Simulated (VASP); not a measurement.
Wanted: the native input for a VASP 6.6.1 run.

| Quantity | Value |
| --- | --- |
| Task | single point |
| Functional | PBE |
| Dispersion | D4 |
| Potentials or basis | VASP PAW PBE potentials, release 64 (Ga_d, Sb) |
| Cutoff | 500 eV |
| k mesh | 6 × 6 × 6 |
| Occupations | fermi-dirac, width 0.1 eV |
| Spin | no spin polarisation |
| Dipole correction | no |
| Further INCAR settings | ALGO = Normal; EDIFF = 1e-06; NBANDS = 22 |

The structure of GaSb3 lies in POSCAR:

```
GaSb3
1.0
    0.0000000000      3.7055566952      3.7055566952
    3.7055566952      0.0000000000      3.7055566952
    3.7055566952      3.7055566952      0.0000000000
Ga Sb
1 3
Direct
    0.0000000000      0.0000000000      0.0000000000
    0.2500000000      0.2500000000      0.2500000000
    0.7500000000      0.7500000000      0.7500000000
    0.5000000000      0.5000000000      0.5000000000
```

One way to write it, as run:

INCAR

```
ALGO     = Normal         # electronic algorithm
EDIFF    = 1E-6           # SCF threshold, eV
ENCUT    = 500            # plane-wave cutoff, eV
GGA      = PE             # functional
GGA_COMPAT= F            
ISIF     = 2              # what is computed and relaxed
ISMEAR   = -1             # smearing method
IVDW     = 13             # dispersion correction
LASPH    = T              # aspherical terms in the spheres
LCHARG   = F              # write CHGCAR
LREAL    = F              # projectors in reciprocal space
LWAVE    = F              # write WAVECAR
NBANDS   = 22             # bands
NELM     = 120            # most SCF steps
PREC     = Accurate       # precision mode
SIGMA    = 0.1            # smearing width, eV
```

KPOINTS

```
k-points
0
Gamma
  6 6 6
```

Potentials or basis: VASP PAW PBE potentials, release 64 (Ga_d, Sb).

Run with:

```sh
$ cat potpaw_PBE.64/Ga_d/POTCAR potpaw_PBE.64/Sb/POTCAR > POTCAR
$ mpirun -np 1 vasp_std > vasp.out
```

Results of the run:

```
Pressure                   : -2.6 GPa
Band gap on the k mesh     : zero (bands 14 and 15 overlap by 3.74 eV)
Dispersion energy per atom : -0.528 eV
```

Caveat: spin-orbit coupling is left out, which moves the levels of the heavy elements.

Wall time 29 s on 1 thread of Intel(R) Xeon(R) Processor (Emerald Rapids) (shared host), peak memory 0.24 GiB.
